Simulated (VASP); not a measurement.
# MoS2 (r_r2.a) in VASP: single point with r2SCAN+rVV10

Aim: the single point of MoS2 (r_r2.a) with r2SCAN+rVV10.

Program: VASP 6.6.1. These are calculated values, not measurements. Logs are shortened: lines on timing, memory, paths and dates and some standing lists are left out, and cuts for length are marked.

## (1) The cell of the first run

The cell holds a slab with vacuum, 3 atoms: a = 3.171 Å, b = 3.171 Å, c = 24.460 Å, α = 90.00°, β = 90.00°, γ = 120.00°.

## (2) Single point, r2SCAN+rVV10

Input file POSCAR:

```
MoS2
1.0
    3.1712163659      0.0000000000      0.0000000000
   -1.5856081829      2.7463539337      0.0000000000
    0.0000000000      0.0000000000     24.4600000000
S Mo
2 1
Direct
    0.6666666667      0.3333333333      0.2963741544
    0.6666666667      0.3333333333      0.4236195371
    0.3333333333      0.6666666667      0.3599921812
```

Input file INCAR.step1:

```
ALGO = Normal
DIPOL = 0.5 0.5 0.360
EDIFF = 1E-5
ENCUT = 440
GGA = PE
GGA_COMPAT = False
IDIPOL = 3
ISMEAR = 0
LASPH = True
LCHARG = False
LDIPOL = True
LREAL = False
LWAVE = True
NBANDS = 20
NELM = 120
NELMDL = -8
PREC = Accurate
SIGMA = 0.04
```

Input file INCAR.step2:

```
ALGO = Normal
BPARAM = 11.95
CPARAM = 0.0093
DIPOL = 0.5 0.5 0.360
EDIFF = 1E-6
ENCUT = 440
GGA_COMPAT = False
IDIPOL = 3
ISIF = 2
ISMEAR = 0
ISTART = 1
IVDW_NL = 2
LASPH = True
LCHARG = False
LDIPOL = True
LMIXTAU = True
LREAL = False
LUSE_VDW = True
LWAVE = False
METAGGA = R2SCAN
NBANDS = 20
NELM = 120
PREC = Accurate
SIGMA = 0.04
```

Input file KPOINTS:

```
k-points
0
Gamma
  12 12 1
```

Potentials or basis: VASP PAW PBE potentials, release 64 (S, Mo_sv).

Command:

```
$ cat potpaw_PBE.64/S/POTCAR potpaw_PBE.64/Mo_sv/POTCAR > POTCAR
$ cp INCAR.step1 INCAR
$ mpirun -np 1 vasp_std > vasp.out
$ cp INCAR.step2 INCAR
$ mpirun -np 1 vasp_std > vasp.out
```

OUTCAR:

```text
BPARAM = 11.95
   EDIFF = 1E-6
   ENCUT = 440
   ISIF = 2
   ISMEAR = 0
   ISTART = 1
   IVDW_NL = 2
   LASPH = True
   LREAL = False
   METAGGA = R2SCAN
   NELM = 120
   PREC = Accurate

 ion  position               nearest neighbor table
   1  0.667  0.333  0.296-   3 2.40   3 2.40   3 2.40
   2  0.667  0.333  0.424-   3 2.40   3 2.40   3 2.40
   3  0.333  0.667  0.360-   1 2.40   1 2.40   1 2.40   2 2.40   2 2.40   2 2.40

  LATTYP: Found a hexagonal cell.
 ALAT       =     3.1712163659
 C/A-ratio  =     7.7131287108

  Lattice vectors:

 A1 = (   3.1712163659,   0.0000000000,   0.0000000000)
 A2 = (  -1.5856081829,   2.7463539337,   0.0000000000)
 A3 = (   0.0000000000,   0.0000000000,  24.4600000000)

Analysis of symmetry for initial positions (statically):
=====================================================================
 Subroutine PRICEL returns:
 Original cell was already a primitive cell.

 Routine SETGRP: Setting up the symmetry group for a
 hexagonal supercell.

 Subroutine GETGRP returns: Found 12 space group operations
 (whereof  6 operations were pure point group operations)
 out of a pool of 24 trial point group operations.

The static configuration has the point symmetry C_3v.
 The point group associated with its full space group is D_3h.

Analysis of symmetry for dynamics (positions and initial velocities):
=====================================================================
 Subroutine PRICEL returns:
 Original cell was already a primitive cell.

 Routine SETGRP: Setting up the symmetry group for a
 hexagonal supercell.

 Subroutine GETGRP returns: Found 12 space group operations
 (whereof  6 operations were pure point group operations)
 out of a pool of 24 trial point group operations.

The dynamic configuration has the point symmetry C_3v.
 The point group associated with its full space group is D_3h.

 Subroutine INISYM returns: Found 12 space group operations
 (whereof  6 operations are pure point group operations),
 and found     1 'primitive' translations

----------------------------------------------------------------------------------------

                                     Primitive cell

  volume of cell :     213.0291

  direct lattice vectors                    reciprocal lattice vectors
     3.171216366  0.000000000  0.000000000     0.315336415  0.182059564  0.000000000
    -1.585608183  2.746353934  0.000000000     0.000000000  0.364119128  0.000000000
     0.000000000  0.000000000 24.460000000     0.000000000  0.000000000  0.040883074

  length of vectors
     3.171216366  3.171216366 24.460000000     0.364119128  0.364119128  0.040883074

  position of ions in fractional coordinates (direct lattice)
     0.666666667  0.333333333  0.296374154
     0.666666667  0.333333333  0.423619537
     0.333333333  0.666666667  0.359992181

  ion indices of the primitive-cell ions
   primitive index   ion index
                 1           1
                 2           2
                 3           3

----------------------------------------------------------------------------------------

 KPOINTS: k-points

Automatic generation of k-mesh.
 Grid dimensions read from file:
 generate k-points for:   12   12    1

 Generating k-lattice:

  Cartesian coordinates                     Fractional coordinates (reciprocal lattice)
     0.026278035  0.015171630  0.000000000     0.083333333  0.000000000  0.000000000
     0.000000000  0.030343261  0.000000000     0.000000000  0.083333333  0.000000000
     0.000000000  0.000000000  0.040883074     0.000000000  0.000000000  1.000000000

  Length of vectors
     0.030343261  0.030343261  0.040883074

  Shift w.r.t. Gamma in fractional coordinates (k-lattice)
     0.000000000  0.000000000  0.000000000

 Subroutine IBZKPT returns following result:
 ===========================================

 Found     19 irreducible k-points:

 Following reciprocal coordinates:
            Coordinates               Weight
  0.000000  0.000000  0.000000      1.000000
  0.083333  0.000000  0.000000      6.000000
  0.166667  0.000000  0.000000      6.000000
  0.250000  0.000000  0.000000      6.000000
  0.333333  0.000000  0.000000      6.000000
  0.416667  0.000000  0.000000      6.000000
[... 11 lines left out ...]
  0.333333  0.250000  0.000000     12.000000
  0.333333  0.333333  0.000000      2.000000
   k-points           NKPTS =     19   k-points in BZ     NKDIM =     19   number of bands    NBANDS=     20
   number of dos      NEDOS =    301   number of ions     NIONS =      3
   total plane-waves  NPLWV =  96768
   dimension x,y,z NGX =    24 NGY =   24 NGZ =  168
   dimension x,y,z NGXF=    48 NGYF=   48 NGZF=  336
   ions per type =               2   1
   NGX,Y,Z   is equivalent  to a cutoff of  12.58, 12.58, 11.42 a.u.
   NGXF,Y,Z  is equivalent  to a cutoff of  25.16, 25.16, 22.84 a.u.
 SYSTEM =  unknown system
   PREC   = accura    normal or accurate (medium, high low for compatibility)
   ISTART =      1    job   : 0-new  1-cont  2-samecut
   ICHARG =      0    charge: 1-file 2-atom 10-const
   ISPIN  =      1    spin polarized calculation?
   LNONCOLLINEAR =      F non collinear calculations
   LSORBIT =      F    spin-orbit coupling
   LASPH  =      T    aspherical Exc in radial PAW
   ENCUT  =  440.0 eV  32.34 Ry    5.69 a.u.   5.42  5.42 41.83*2*pi/ulx,y,z
   NELM   =    120;   NELMIN=  2; NELMDL=  0     # of ELM steps
   EDIFF  = 0.1E-05   stopping-criterion for ELM
   LREAL  =      F    real-space projection
   EDIFFG = 0.1E-04   stopping-criterion for IOM
   NSW    =      0    number of steps for IOM
   IBRION =     -1    ionic relax: 0-MD 1-quasi-New 2-CG
   NFREE  =      0    steps in history (QN), initial steepest desc. (CG)
   ISIF   =      2    stress and relaxation
   ISYM   =      2    0-nonsym 1-usesym 2-fastsym
   POTIM  = 0.5000    time-step for ionic-motion
   TEBEG  =    0.0;   TEEND  =   0.0 temperature during run
   PSTRESS=    0.0 pullay stress
   NELECT =      26.0000    total number of electrons
   NUPDOWN=      -1.0000    fix difference up-down
   EMIN   =  10.00;   EMAX   =-10.00  energy-range for DOS
   EFERMI =   0.00;   METHOD = LEGACY
   ISMEAR =     0;   SIGMA  =   0.04  broadening in eV -4-tet -1-fermi 0-gaus
   EFERMI_NEDOS =   21; number of points for ismear=-14 and -15
   IALGO  =     38    algorithm
   IMIX   =      4    mixing-type and parameters
     AMIX     =   0.40;   BMIX     =  1.00
     AMIX_MAG =   1.60;   BMIX_MAG =  1.00
  volume/ion in A,a.u.               =      71.01       479.20
  Fermi-wavevector in a.u.,A,eV,Ry     =   0.812057  1.534565  8.972172  0.659436
  Thomas-Fermi vector in A             =   1.921530
   LORBIT       =      0    0 simple, 1 ext, 2 COOP (PROOUT), +10 PAW based schemes
   METAGGA = R2SCAN    functional components
   LHFCALC =     F    Hartree Fock is set to
   AEXX    =    0.0000 exact exchange contribution
   IVDW_NL    =     2    kernel type
   BPARAM     =11.9500
   IVDW    =     0    specifies the selected vdW correction
   LEPSILON=     F    determine dielectric tensor
   LRPA    =     F    only Hartree local field effects (RPA)
 non-spin polarized calculation
 Gauss-broadening in eV      SIGMA  =   0.04
  energy-cutoff  :      440.00
  volume of cell :      213.03
 maximum number of plane-waves:      4535
 NGX is ok and might be reduce to    24
   NGX = 11   NGY = 11   NGZ = 83

 number of electron      25.9999999 magnetization

 dipolmoment           0.000000      0.000000     -0.001560 electrons x Angstroem

 Free energy of the ion-electron system (eV)
  ---------------------------------------------------
  ext. energy  EPLUGINS =         0.00000000
  ---------------------------------------------------
  free energy    TOTEN  =       -44.35035877 eV

  energy without entropy =      -44.35035877  energy(sigma->0) =      -44.35035877

 E-fermi :  -2.6223     XC(G=0):  -3.1779

 val. band max:       -2.9136811653   @ k =   0.0000   0.0000   0.0000
 cond. band min:      -1.1228274958   @ k =   0.3333   0.3333   0.0000
 fundamental gap:      1.7908536695
 Fermi energy:        -2.6222759907

 k-point     1 :       0.0000    0.0000    0.0000
  band No.  band energies     occupation
      1     -65.7073      2.00000
      2     -39.1305      2.00000
      3     -38.9052      2.00000
      4     -38.9052      2.00000
      5     -17.7402      2.00000
      6     -16.3398      2.00000
[... 12 lines left out ...]
     19       3.2099      0.00000
     20       3.5514      0.00000

 k-point     2 :       0.0833    0.0000    0.0000
  band No.  band energies     occupation
      1     -65.7043      2.00000
      2     -39.1248      2.00000
      3     -38.9338      2.00000
      4     -38.9116      2.00000
      5     -17.6314      2.00000
      6     -16.2969      2.00000
[... 12 lines left out ...]
     19       3.3478      0.00000
     20       3.7186      0.00000

 k-point     3 :       0.1667    0.0000    0.0000
  band No.  band energies     occupation
      1     -65.6964      2.00000
      2     -39.1090      2.00000
      3     -39.0113      2.00000
      4     -38.9292      2.00000
      5     -17.3223      2.00000
      6     -16.1753      2.00000
[... 12 lines left out ...]
     19       3.7530      0.00000
     20       4.1381      0.00000

 k-point     4 :       0.2500    0.0000    0.0000
  band No.  band energies     occupation
      1     -65.6855      2.00000
      2     -39.1158      2.00000
      3     -39.0875      2.00000
      4     -38.9532      2.00000
      5     -16.8656      2.00000
      6     -15.9972      2.00000
[... 314 lines left out ...]
 k-point    18 :       0.3333    0.2500    0.0000
  band No.  band energies     occupation
      1     -65.6595      2.00000
      2     -39.2489      2.00000
      3     -39.1213      2.00000
      4     -39.0362      2.00000
      5     -15.5596      2.00000
      6     -15.4636      2.00000
[... 12 lines left out ...]
     19       5.8100      0.00000
     20       7.0023      0.00000

 k-point    19 :       0.3333    0.3333    0.0000
  band No.  band energies     occupation
      1     -65.6581      2.00000
      2     -39.2180      2.00000
      3     -39.1696      2.00000
      4     -39.0333      2.00000
      5     -15.4773      2.00000
      6     -15.4221      2.00000
[... 12 lines left out ...]
     19       5.2187      0.00000
     20       7.3148      0.00000

------------------------ aborting loop because EDIFF is reached ----------------------------------------

 vacuum level on the upper side and lower side of the slab       (xc-potential included)         0.059         0.090

  FORCE on cell =-STRESS in cart. coord.  units (eV):
  Direction    XX          YY          ZZ          XY          YZ          ZX
  --------------------------------------------------------------------------------------
  -------------------------------------------------------------------------------------
  Total        0.0608390      0.0608390     -0.0233170      0.0000000      0.0000000      0.0000000
  in kB        0.4575658      0.4575658     -0.1753653      0.0000000      0.0000000      0.0000000
  external PRESSURE =       0.2465888 kB  Pullay stress =       0.0000000 kB

 VOLUME and BASIS-vectors are now :
 -----------------------------------------------------------------------------
  energy-cutoff  :      440.00
  volume of cell :      213.03
      direct lattice vectors                 reciprocal lattice vectors
     3.171216366  0.000000000  0.000000000     0.315336415  0.182059564  0.000000000
    -1.585608183  2.746353934  0.000000000     0.000000000  0.364119128  0.000000000
     0.000000000  0.000000000 24.460000000     0.000000000  0.000000000  0.040883074

 POSITION                                       TOTAL-FORCE (eV/Angst)
 -----------------------------------------------------------------------------------
      1.58561      0.91545      7.24931        -0.000000      0.000000     -0.010673
      1.58561      0.91545     10.36173         0.000000      0.000000      0.010673
     -0.00000      1.83090      8.80541        -0.000000     -0.000000      0.000000
 -----------------------------------------------------------------------------------
    total drift:                                0.000002     -0.000001     -0.228631

  FREE ENERGIE OF THE ION-ELECTRON SYSTEM (eV)
  ---------------------------------------------------
  free  energy   TOTEN  =       -44.3503587701 eV

  energy  without entropy=      -44.3503587701  energy(sigma->0) =      -44.35035877

 vacuum level on the upper side and lower side of the slab         3.307         3.339
```

Wall time 8.5 min (1 thread of AMD EPYC 7R13, shared host); peak memory 0.7 GiB.

What came out:

| Property | Result |
| --- | --- |
| Free energy | -44.3504 eV |
| Largest force | 0.011 eV/Å |
| Band gap on the k mesh | 1.79 eV, indirect (least direct gap 1.82 eV) |

Forces on the atoms (eV/Å):
```
S    0.000  0.000 -0.011
S    0.000  0.000  0.011
Mo   0.000  0.000  0.000
```

Levels at points of the mesh, in eV from the valence-band top:
| k point | band 10 | band 11 | band 12 | band 13 | band 14 | band 15 | band 16 | band 17 |
| --- | --- | --- | --- | --- | --- | --- | --- | --- |
| (0.00, 0.00, 0.00) | -1.92 | -1.63 | -1.63 | 0.00 | 2.97 | 2.97 | 3.22 | 3.22 |
| (0.50, 0.00, 0.00) | -3.38 | -2.02 | -1.09 | -0.67 | 2.42 | 2.95 | 4.22 | 4.60 |

Caveat: the PAW data sets were made with another functional, which shifts forces and pressure a little.
